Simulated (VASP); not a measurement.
Input of a VASP 6.6.1 run:

File INCAR:

```
SYSTEM = FeSi32
PREC = Accurate ; ENCUT = 520
EDIFF = 1E-8 ; ISMEAR = 0
SIGMA = 0.01 ; LREAL = .False.
LASPH = .True. ; NELM = 200
ALGO = Normal ; ISIF = 2
LWAVE = .False. ; LCHARG = .False.
ISPIN = 2 ; MAGMOM = 0.01 0.01 0.01 0.01 0.01 0.01 0.01 0.02 0.02 0.02 0.01 0.01 0.02 0.01 0.01 0.01 0 0 0 0 0 0 0 0 0 0 0 0 0 0 0 0 1.89
LORBIT = 11 ; NUPDOWN = 2.0
LMAXMIX = 4 ; GGA = PE
LEFG = .True. ; NBANDS = 94
GGA_COMPAT = .False.
```

KPOINTS

```
Automatic mesh
0
Gamma
  1 1 1
  0.25 0.25 0.25
```

The input POSCAR:

```
FeSi32
1.0
   -5.4697269702      5.4697269702      5.4697269702
    5.4697269702     -5.4697269702      5.4697269702
    5.4697269702      5.4697269702     -5.4697269702
Si Fe
32 1
Direct
    0.0000000000      0.0000000000      0.2500000000
    0.0000000000      0.2500000000      0.0000000000
    0.0000000000      0.5000000000      0.7500000000
    0.0000000000      0.7500000000      0.5000000000
    0.2500000000      0.0000000000      0.0000000000
    0.2500000000      0.2500000000      0.7500000000
    0.2500000000      0.5000000000      0.5000000000
    0.2500000000      0.7500000000      0.2500000000
    0.5000000000      0.0000000000      0.7500000000
    0.5000000000      0.2500000000      0.5000000000
    0.5000000000      0.5000000000      0.2500000000
    0.5000000000      0.7500000000      0.0000000000
    0.7500000000      0.0000000000      0.5000000000
    0.7500000000      0.2500000000      0.2500000000
    0.7500000000      0.5000000000      0.0000000000
    0.7500000000      0.7500000000      0.7500000000
    0.0000000000      0.0000000000      0.5000000000
    0.0000000000      0.2500000000      0.2500000000
    0.0000000000      0.5000000000      0.0000000000
    0.0000000000      0.7500000000      0.7500000000
    0.2500000000      0.0000000000      0.2500000000
    0.2500000000      0.2500000000      0.0000000000
    0.2500000000      0.5000000000      0.7500000000
    0.2500000000      0.7500000000      0.5000000000
    0.5000000000      0.0000000000      0.0000000000
    0.5000000000      0.2500000000      0.7500000000
    0.5000000000      0.5000000000      0.5000000000
    0.5000000000      0.7500000000      0.2500000000
    0.7500000000      0.0000000000      0.7500000000
    0.7500000000      0.2500000000      0.5000000000
    0.7500000000      0.5000000000      0.2500000000
    0.7500000000      0.7500000000      0.0000000000
    0.5000000000      0.0000000000      0.5000000000
```

Potentials or basis: VASP PAW PBE potentials, release 64 (Si, Fe).

Command:

```console
$ cat potpaw_PBE.64/Si/POTCAR potpaw_PBE.64/Fe/POTCAR > POTCAR
$ mpirun -np 1 vasp_std > vasp.out
```

(1) Estimate the pressure.

(2) What does it give for the largest force?

Results:

(1) 0.3 GPa.

(2) 0.555 eV/Å.

Caveat: the k points lie up to 0.81 Å⁻¹ apart, too coarse for converged energies, forces and pressures; without QUAD_EFG the Cq values of the log hold for a quadrupole moment of 1 mb, not for the nuclei; the total moment is fixed, so each spin has its own Fermi level and the state may be an excited one.

The VASP run behind this (33 atoms in its input) needed 8.6 min of wall time on one MPI rank of virtual AMD Turin. The host was shared with other jobs.
